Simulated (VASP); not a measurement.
# AcC: single point with PBE

AcC:

```
Ac C
1.0
     0.00000    3.15121    3.15121
     3.15121    0.00000    3.15121
     3.15121    3.15121    0.00000
Ac C
1 1
Direct
  0.00000 0.00000 0.00000
  0.25000 0.25000 0.25000
```

```yaml
Program: VASP 6.6.1
Task: single point
Functional: PBE
Potentials_or_basis: VASP PAW PBE potentials, release 64 (Ac, C)
Cutoff: 600 eV
k_mesh: 6 × 6 × 6
Occupations: gaussian, width 0.1 eV
Spin: no spin polarisation
Dipole_correction: no
Further_INCAR_settings: ALGO = Normal; EDIFF = 1e-06; NBANDS = 14
```

```yaml
Pressure: -6.3 GPa
Band_gap_on_the_k_mesh: zero (an odd number of electrons rules out a gap without spin polarisation)
```

Levels at points of the mesh, in eV from the Fermi level:
| k point | band 4 | band 5 | band 6 | band 7 | band 8 | band 9 | band 10 | band 11 | band 12 | band 13 |
| --- | --- | --- | --- | --- | --- | --- | --- | --- | --- | --- |
| (0.00, 0.00, 0.00) | -13.76 | -8.43 | -1.03 | -1.03 | -1.03 | 0.75 | 4.37 | 4.37 | 4.97 | 4.97 |
| (0.50, 0.00, 0.00) | -13.85 | -7.60 | -0.63 | -0.58 | -0.58 | 2.70 | 4.05 | 4.24 | 4.24 | 5.67 |
| (0.50, 0.50, 0.00) | -13.99 | -7.28 | -1.93 | 0.49 | 0.49 | 1.83 | 3.60 | 5.61 | 5.61 | 5.79 |

Wall time 12 s on 1 thread of Intel(R) Xeon(R) 6975P-C (Granite Rapids), on a shared host, peak memory 0.21 GiB.

Caveat: the cell stands under tension; spin-orbit coupling is left out, which moves the levels of the heavy elements; an odd number of electrons without spin polarisation forces a metal; a magnetic or distorted state may lie lower.
